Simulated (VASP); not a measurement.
A run of VASP 6.6.1:

File INCAR:

```
SYSTEM = CeTh2O6
ALGO = Normal
EDIFF = 1E-6
EDIFFG = -0.01
ENCUT = 600
GGA = PS
IBRION = 2
ISIF = 4
ISMEAR = 0
LASPH = .True.
LCHARG = .False.
LREAL = .False.
LWAVE = .False.
NELM = 100
NSW = 60
PREC = Accurate
SIGMA = 0.05
```

Contents of KPOINTS:

```
k-points
0
Gamma
  6 6 2
  0 0 0
```

The input POSCAR:

```
CeTh2O6
1.0
    3.8986259966      0.0000000000      0.0000000000
   -1.9493129983      3.3763091529      0.0000000000
    0.0000000000      0.0000000000      9.5197602729
Ce O Th
1 6 2
Direct
    0.0000000000      0.0000000000      0.0000000000
    0.0000000000      0.0000000000      0.2447562299
    0.3333333333      0.6666666667      0.9204930031
    0.6666666667      0.3333333333      0.5849619308
    0.6666666667      0.3333333333      0.0795069969
    0.0000000000      0.0000000000      0.7552437701
    0.3333333333      0.6666666667      0.4150380692
    0.3333333333      0.6666666667      0.6701654777
    0.6666666667      0.3333333333      0.3298345223
```

Potentials or basis: VASP PAW PBE potentials, release 64 (Ce, O, Th).

The run is started by

```sh
$ cat potpaw_PBE.64/Ce/POTCAR potpaw_PBE.64/O/POTCAR potpaw_PBE.64/Th/POTCAR > POTCAR
$ mpirun -np 1 vasp_std > vasp.out
```

Hardware: 1 thread of AMD EPYC 7R43 64-Core Processor (Zen 3), on a shared host.

Question: How long does it take, and how much memory?

Answer: Wall time 11 min on 1 thread of AMD EPYC 7R43 64-Core Processor (Zen 3), on a shared host, peak memory 0.3 GiB. Counts: scf iterations 77, k points 14, ion steps 3.
